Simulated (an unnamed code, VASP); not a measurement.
# One calculation of HgTe, two programs

```
CELL_PARAMETERS angstrom
0.00000 3.24168 3.49104
3.24168 0.00000 3.49104
3.24168 3.24168 0.00000
ATOMIC_POSITIONS crystal
Hg 0.00000 0.00000 0.00000
Te 0.75000 0.75000 0.75000
```

Change from the starting cell: strain -0.025 along x and y, +0.050 along z, atoms carried along.

Alike in both runs: task single point; functional PBE; k mesh 16 × 16 × 16; occupations gaussian, width 0.15 eV; no spin polarisation.

|  | VASP | unnamed code |
| --- | --- | --- |
| version | VASP 6.6.1 | unnamed code |
| potentials or method | VASP PAW PBE potentials, release 64 (Hg, Te) | scalar-relativistic, plane waves, PAW |
| plane-wave cutoff (eV) | 520 | 420 |
| valence electrons in the cell | 18 | 36 |

```csv
,VASP,unnamed code,unnamed code less VASP
gap on the k mesh at the Fermi level (eV),none,none,-
pressure (GPa),0.1,0.0,-0.04
"traceless stress, the component that is largest in VASP (GPa)",-0.83,-0.83,0.000
```

A gap of «none» marks a metal or a gap that the smearing closes. VASP's potentials hold 18 valence electrons a cell and the unnamed code's 36, so a difference there can come from the potentials and not from the codes.

Spin-orbit coupling is off throughout.

How long it took:

|  | VASP | unnamed code |
| --- | --- | --- |
| wall time | not given | 9.3 s |
| run on | 1 core | 2 threads |
| processor | Intel Xeon Platinum 8259CL (Skylake/Cascade Lake) | AMD EPYC 9R45 (Zen 5) |
| launch command | `mpirun -np 1 vasp_std > vasp.out` | `dft run input.yaml --threads 2 --pin off --max-ram 5120MiB --backend cpu --events-out ev --progress --plain --runs-dir out` |

Each time is that of a single run on a shared host, so it is rough. A time includes anything else that the run computed. The unnamed code was a development build.
